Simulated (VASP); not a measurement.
Input of a VASP 6.6.1 run:

INCAR

```
SYSTEM = PbCl2
PREC = Accurate ; ENCUT = 520
EDIFF = 1E-6 ; ISMEAR = 0
SIGMA = 0.01 ; LREAL = .False.
LASPH = .True. ; NELM = 80
ALGO = Normal ; ISIF = 2
LWAVE = .False. ; LCHARG = .False.
GGA = PE ; NBANDS = 21
```

KPOINTS

```
regular mesh
0
Gamma
  1 1 1
  0 0 0
```

POSCAR

```
PbCl2
1.0
   12.7900000000      0.0000000000      0.0000000000
    0.0000000000      9.0000000000      0.0000000000
    0.0000000000      0.0000000000     10.6000000000
Pb Cl
1 2
Direct
    0.5000899100      0.5000000000      0.4245283000
    0.6483432400      0.5000000000      0.5757698100
    0.3518373700      0.5000000000      0.5757698100
```

Potentials or basis: VASP PAW PBE potentials, release 64 (Pb_d, Cl).

Launch:

```sh
$ cat potpaw_PBE.64/Pb_d/POTCAR potpaw_PBE.64/Cl/POTCAR > POTCAR
$ mpirun -np 1 vasp_gam > vasp.out
```

Q: Estimate the gap between the frontier levels.

A: 3.26 eV.

Q: What does it give for the largest force?

A: 0.016 eV/Å.

Forces in eV/Å, atoms in the order of the input:
```
Pb   0.000  0.000 -0.016
Cl   0.013  0.000  0.008
Cl  -0.013  0.000  0.008
```

Caveat: spin-orbit coupling is left out, which moves the levels of the heavy elements.

Run time: the PBE single point behind this (3 atoms in its input) took 1.7 min (wall time) on one MPI rank of AMD EPYC 7R13 (Zen 3). The host was shared, so the time is rough.
